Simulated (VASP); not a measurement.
# Ge in VASP: single point with PBE

Aim: the single point of Ge with PBE.

All numbers are computed with VASP 6.6.1; they aren't measurements. Logs are shortened: lines on timing, memory, paths and dates and some standing lists are left out, and cuts for length are marked.

## 1. The cell of the first run

The cell holds a sheet with vacuum, 2 atoms: a = 4.044 Å, b = 4.044 Å, c = 25.160 Å, α = 90.00°, β = 90.00°, γ = 120.00°.

## 2. Single point, PBE

INCAR reads:

```
PREC = Accurate
ENCUT = 410
EDIFF = 1E-6
ISMEAR = 0
SIGMA = 0.03
LREAL = F
LASPH = T
NELM = 120
ALGO = Normal
ISIF = 2
LWAVE = F
LCHARG = F
LDIPOL = T
IDIPOL = 3
DIPOL = 0.5 0.5 0.292
GGA = PE
NBANDS = 21
GGA_COMPAT = F
NELMDL = -8
```

KPOINTS reads:

```
regular mesh
0
Gamma
  12 12 1
```

POSCAR reads:

```
Ge
1.0
    4.0436245798      0.0000000000      0.0000000000
   -2.0218122899      3.5018816094      0.0000000000
    0.0000000000      0.0000000000     25.1599999975
Ge
2
Direct
    0.3333333333      0.6666666667      0.2782496616
    0.6666666667      0.3333333333      0.3052161572
```

Potentials or basis: VASP PAW PBE potentials, release 64 (Ge_d).

The run is started by

```console
$ cat potpaw_PBE.64/Ge_d/POTCAR > POTCAR
$ mpirun -np 1 vasp_std > vasp.out
```

OUTCAR:

```text
PREC = Accurate
   ENCUT = 410
   EDIFF = 1E-6
   ISMEAR = 0
   LREAL = F
   LASPH = T
   NELM = 120
   ISIF = 2
   GGA = PE
   NELMDL = -8

 ion  position               nearest neighbor table
   1  0.333  0.667  0.278-   2 2.43   2 2.43   2 2.43
   2  0.667  0.333  0.305-   1 2.43   1 2.43   1 2.43

  LATTYP: Found a hexagonal cell.
 ALAT       =     4.0436245798
 C/A-ratio  =     6.2221404339

  Lattice vectors:

 A1 = (   4.0436245798,   0.0000000000,   0.0000000000)
 A2 = (  -2.0218122899,   3.5018816094,   0.0000000000)
 A3 = (   0.0000000000,   0.0000000000,  25.1599999975)

Analysis of symmetry for initial positions (statically):
=====================================================================
 Subroutine PRICEL returns:
 Original cell was already a primitive cell.

 Routine SETGRP: Setting up the symmetry group for a
 hexagonal supercell.

 Subroutine GETGRP returns: Found 12 space group operations
 (whereof  6 operations were pure point group operations)
 out of a pool of 24 trial point group operations.

The static configuration has the point symmetry C_3v.
 The point group associated with its full space group is D_3d.

Analysis of symmetry for dynamics (positions and initial velocities):
=====================================================================
 Subroutine PRICEL returns:
 Original cell was already a primitive cell.

 Routine SETGRP: Setting up the symmetry group for a
 hexagonal supercell.

 Subroutine GETGRP returns: Found 12 space group operations
 (whereof  6 operations were pure point group operations)
 out of a pool of 24 trial point group operations.

The dynamic configuration has the point symmetry C_3v.
 The point group associated with its full space group is D_3d.

 Subroutine INISYM returns: Found 12 space group operations
 (whereof  6 operations are pure point group operations),
 and found     1 'primitive' translations

----------------------------------------------------------------------------------------

                                     Primitive cell

  volume of cell :     356.2730

  direct lattice vectors                    reciprocal lattice vectors
     4.043624580  0.000000000  0.000000000     0.247302879  0.142780384  0.000000000
    -2.021812290  3.501881609  0.000000000     0.000000000  0.285560767  0.000000000
     0.000000000  0.000000000 25.159999998     0.000000000  0.000000000  0.039745628

  length of vectors
     4.043624580  4.043624580 25.159999998     0.285560767  0.285560767  0.039745628

  position of ions in fractional coordinates (direct lattice)
     0.333333333  0.666666667  0.278249662
     0.666666667  0.333333333  0.305216157

  ion indices of the primitive-cell ions
   primitive index   ion index
                 1           1
                 2           2

----------------------------------------------------------------------------------------

 KPOINTS: regular mesh

Automatic generation of k-mesh.
 Grid dimensions read from file:
 generate k-points for:   12   12    1

 Generating k-lattice:

  Cartesian coordinates                     Fractional coordinates (reciprocal lattice)
     0.020608573  0.011898365  0.000000000     0.083333333  0.000000000  0.000000000
     0.000000000  0.023796731  0.000000000     0.000000000  0.083333333  0.000000000
     0.000000000  0.000000000  0.039745628     0.000000000  0.000000000  1.000000000

  Length of vectors
     0.023796731  0.023796731  0.039745628

  Shift w.r.t. Gamma in fractional coordinates (k-lattice)
     0.000000000  0.000000000  0.000000000

 Subroutine IBZKPT returns following result:
 ===========================================

 Found     19 irreducible k-points:

 Following reciprocal coordinates:
            Coordinates               Weight
  0.000000  0.000000  0.000000      1.000000
  0.083333 -0.000000  0.000000      6.000000
  0.166667 -0.000000  0.000000      6.000000
  0.250000  0.000000  0.000000      6.000000
  0.333333 -0.000000  0.000000      6.000000
  0.416667  0.000000  0.000000      6.000000
[... 11 lines left out ...]
  0.333333  0.250000  0.000000     12.000000
  0.333333  0.333333  0.000000      2.000000
   k-points           NKPTS =     19   k-points in BZ     NKDIM =     19   number of bands    NBANDS=     21
   number of dos      NEDOS =    301   number of ions     NIONS =      2
   total plane-waves  NPLWV = 131712
   dimension x,y,z NGX =    28 NGY =   28 NGZ =  168
   dimension x,y,z NGXF=    56 NGYF=   56 NGZF=  336
   ions per type =               2
   NGX,Y,Z   is equivalent  to a cutoff of  11.51, 11.51, 11.10 a.u.
   NGXF,Y,Z  is equivalent  to a cutoff of  23.02, 23.02, 22.20 a.u.
 SYSTEM =  unknown system
   PREC   = accura    normal or accurate (medium, high low for compatibility)
   ISTART =      0    job   : 0-new  1-cont  2-samecut
   ICHARG =      2    charge: 1-file 2-atom 10-const
   ISPIN  =      1    spin polarized calculation?
   LNONCOLLINEAR =      F non collinear calculations
   LSORBIT =      F    spin-orbit coupling
   LASPH  =      T    aspherical Exc in radial PAW
   ENCUT  =  410.0 eV  30.13 Ry    5.49 a.u.   6.68  6.68 41.54*2*pi/ulx,y,z
   NELM   =    120;   NELMIN=  2; NELMDL= -8     # of ELM steps
   EDIFF  = 0.1E-05   stopping-criterion for ELM
   LREAL  =      F    real-space projection
   EDIFFG = 0.1E-04   stopping-criterion for IOM
   NSW    =      0    number of steps for IOM
   IBRION =     -1    ionic relax: 0-MD 1-quasi-New 2-CG
   NFREE  =      0    steps in history (QN), initial steepest desc. (CG)
   ISIF   =      2    stress and relaxation
   ISYM   =      2    0-nonsym 1-usesym 2-fastsym
   POTIM  = 0.5000    time-step for ionic-motion
   TEBEG  =    0.0;   TEEND  =   0.0 temperature during run
   PSTRESS=    0.0 pullay stress
   NELECT =      28.0000    total number of electrons
   NUPDOWN=      -1.0000    fix difference up-down
   EMIN   =  10.00;   EMAX   =-10.00  energy-range for DOS
   EFERMI =   0.00;   METHOD = LEGACY
   ISMEAR =     0;   SIGMA  =   0.03  broadening in eV -4-tet -1-fermi 0-gaus
   EFERMI_NEDOS =   21; number of points for ismear=-14 and -15
   IALGO  =     38    algorithm
   IMIX   =      4    mixing-type and parameters
     AMIX     =   0.40;   BMIX     =  1.00
     AMIX_MAG =   1.60;   BMIX_MAG =  1.00
  volume/ion in A,a.u.               =     178.14      1202.12
  Fermi-wavevector in a.u.,A,eV,Ry     =   0.701240  1.325151  6.690491  0.491737
  Thomas-Fermi vector in A             =   1.785612
   LORBIT       =      0    0 simple, 1 ext, 2 COOP (PROOUT), +10 PAW based schemes
   GGA     = PE    functional components
   LHFCALC =     F    Hartree Fock is set to
   AEXX    =    0.0000 exact exchange contribution
   IVDW    =     0    specifies the selected vdW correction
   LEPSILON=     F    determine dielectric tensor
   LRPA    =     F    only Hartree local field effects (RPA)
 non-spin polarized calculation
 Gauss-broadening in eV      SIGMA  =   0.03
  energy-cutoff  :      410.00
  volume of cell :      356.27
 maximum number of plane-waves:      6755
 NGX is ok and might be reduce to    28

 dipolmoment           0.000000      0.000000     -0.000002 electrons x Angstroem

 number of electron      27.9999978 magnetization

 dipolmoment           0.000000      0.000000      0.000000 electrons x Angstroem

 Free energy of the ion-electron system (eV)
  ---------------------------------------------------
  ext. energy  EPLUGINS =         0.00000000
  ---------------------------------------------------
  free energy    TOTEN  =        -8.07675190 eV

  energy without entropy =       -8.07628175  energy(sigma->0) =       -8.07651683

 E-fermi :  -3.3016     XC(G=0):  -1.8240

 val. band max:       -3.3015911556   @ k =   0.3333   0.3333   0.0000
 cond. band min:      -3.3015910768   @ k =   0.3333   0.3333   0.0000
 fundamental gap:      0.0000000787
 Fermi energy:        -3.3015911162

 k-point     1 :       0.0000    0.0000    0.0000
  band No.  band energies     occupation
      1     -27.8184      2.00000
      2     -27.8184      2.00000
      3     -27.7714      2.00000
      4     -27.7711      2.00000
      5     -27.7711      2.00000
      6     -27.7018      2.00000
[... 13 lines left out ...]
     20       1.1593      0.00000
     21       1.6262      0.00000

 k-point     2 :       0.0833   -0.0000    0.0000
  band No.  band energies     occupation
      1     -27.8224      2.00000
      2     -27.8212      2.00000
      3     -27.7810      2.00000
      4     -27.7672      2.00000
      5     -27.7589      2.00000
      6     -27.6975      2.00000
[... 13 lines left out ...]
     20       1.2380      0.00000
     21       1.6778      0.00000

 k-point     3 :       0.1667   -0.0000    0.0000
  band No.  band energies     occupation
      1     -27.8302      2.00000
      2     -27.8271      2.00000
      3     -27.7900      2.00000
      4     -27.7584      2.00000
      5     -27.7461      2.00000
      6     -27.6855      2.00000
[... 13 lines left out ...]
     20       1.5758      0.00000
     21       1.8205      0.00000

 k-point     4 :       0.2500    0.0000    0.0000
  band No.  band energies     occupation
      1     -27.8364      2.00000
      2     -27.8326      2.00000
      3     -27.7994      2.00000
      4     -27.7495      2.00000
      5     -27.7366      2.00000
      6     -27.6688      2.00000
[... 13 lines left out ...]
     20       2.4067      0.00000
     21       2.5661      0.00000

 k-point     5 :       0.3333   -0.0000    0.0000
  band No.  band energies     occupation
      1     -27.8385      2.00000
      2     -27.8363      2.00000
      3     -27.8091      2.00000
      4     -27.7429      2.00000
      5     -27.7319      2.00000
      6     -27.6551      2.00000
[... 13 lines left out ...]
     20       3.1092      0.00000
     21       3.2365      0.00000

 k-point     6 :       0.4167    0.0000    0.0000
  band No.  band energies     occupation
      1     -27.8383      2.00000
      2     -27.8367      2.00000
      3     -27.8181      2.00000
      4     -27.7395      2.00000
      5     -27.7308      2.00000
      6     -27.6548      2.00000
[... 13 lines left out ...]
     20       3.5311      0.00000
     21       3.5603      0.00000

 k-point     7 :       0.5000    0.0000    0.0000
  band No.  band energies     occupation
      1     -27.8389      2.00000
      2     -27.8342      2.00000
      3     -27.8231      2.00000
      4     -27.7385      2.00000
      5     -27.7308      2.00000
      6     -27.6561      2.00000
[... 13 lines left out ...]
     20       3.7255      0.00000
     21       3.9225      0.00000
[... 171 lines left out ...]
      1     -27.8521      2.00000
      2     -27.8312      2.00000
      3     -27.8198      2.00000
      4     -27.7388      2.00000
      5     -27.7050      2.00000
      6     -27.6607      2.00000
[... 13 lines left out ...]
     20       3.5470      0.00000
     21       3.7065      0.00000

 k-point    16 :       0.4167    0.1667    0.0000
  band No.  band energies     occupation
      1     -27.8536      2.00000
      2     -27.8290      2.00000
      3     -27.8238      2.00000
      4     -27.7356      2.00000
      5     -27.7063      2.00000
      6     -27.6594      2.00000
[... 13 lines left out ...]
     20       4.1742      0.00000
     21       4.3467      0.00000

 k-point    17 :       0.2500    0.2500    0.0000
  band No.  band energies     occupation
      1     -27.8550      2.00000
      2     -27.8312      2.00000
      3     -27.8190      2.00000
      4     -27.7390      2.00000
      5     -27.6910      2.00000
      6     -27.6680      2.00000
[... 13 lines left out ...]
     20       3.2847      0.00000
     21       3.5191      0.00000

 k-point    18 :       0.3333    0.2500    0.0000
  band No.  band energies     occupation
      1     -27.8593      2.00000
      2     -27.8285      2.00000
      3     -27.8237      2.00000
      4     -27.7338      2.00000
      5     -27.6853      2.00000
      6     -27.6662      2.00000
[... 13 lines left out ...]
     20       3.7811      0.00000
     21       4.1191      0.00000

 k-point    19 :       0.3333    0.3333    0.0000
  band No.  band energies     occupation
      1     -27.8621      2.00000
      2     -27.8263      2.00000
      3     -27.8263      2.00000
      4     -27.7316      2.00000
      5     -27.6687      2.00000
      6     -27.6687      2.00000
[... 13 lines left out ...]
     20       3.5463      0.00000
     21       3.7270      0.00000

------------------------ aborting loop because EDIFF is reached ----------------------------------------

 vacuum level on the upper side and lower side of the slab       (xc-potential included)        -0.007        -0.007

  FORCE on cell =-STRESS in cart. coord.  units (eV):
  Direction    XX          YY          ZZ          XY          YZ          ZX
  --------------------------------------------------------------------------------------
  -------------------------------------------------------------------------------------
  Total       -0.1250029     -0.1250029     -0.1094802     -0.0000000     -0.0000000      0.0000000
  in kB       -0.5621442     -0.5621442     -0.4923377     -0.0000000     -0.0000000      0.0000000
  external PRESSURE =      -0.5388754 kB  Pullay stress =       0.0000000 kB

 VOLUME and BASIS-vectors are now :
 -----------------------------------------------------------------------------
  energy-cutoff  :      410.00
  volume of cell :      356.27
      direct lattice vectors                 reciprocal lattice vectors
     4.043624580  0.000000000  0.000000000     0.247302879  0.142780384  0.000000000
    -2.021812290  3.501881609  0.000000000     0.000000000  0.285560767  0.000000000
     0.000000000  0.000000000 25.159999998     0.000000000  0.000000000  0.039745628

 POSITION                                       TOTAL-FORCE (eV/Angst)
 -----------------------------------------------------------------------------------
     -0.00000      2.33459      7.00076         0.000000      0.000000     -0.001204
      2.02181      1.16729      7.67924        -0.000000     -0.000000      0.001204
 -----------------------------------------------------------------------------------
    total drift:                               -0.000000      0.000000     -0.000080

  FREE ENERGIE OF THE ION-ELECTRON SYSTEM (eV)
  ---------------------------------------------------
  free  energy   TOTEN  =        -8.0767519044 eV

  energy  without entropy=       -8.0762817464  energy(sigma->0) =       -8.07651683

 vacuum level on the upper side and lower side of the slab         1.160         1.160
```

It took 2.6 min on 1 thread of Intel Xeon 8481C, shared host; peak memory 0.37 GiB.

What came out:

- Free energy: -8.0768 eV
- Band gap on the k mesh: zero (filled and empty bands touch)

Levels at points of the mesh, in eV from the Fermi level:
```csv
k point,band 10,band 11,band 12,band 13,band 14,band 15,band 16,band 17,band 18,band 19
"(0.00, 0.00, 0.00)",-24.25,-11.26,-3.52,-0.49,-0.49,0.46,2.32,3.86,3.86,4.24
"(0.50, 0.00, 0.00)",-24.20,-9.24,-7.41,-2.01,-1.16,0.69,1.62,5.45,6.34,6.93
```
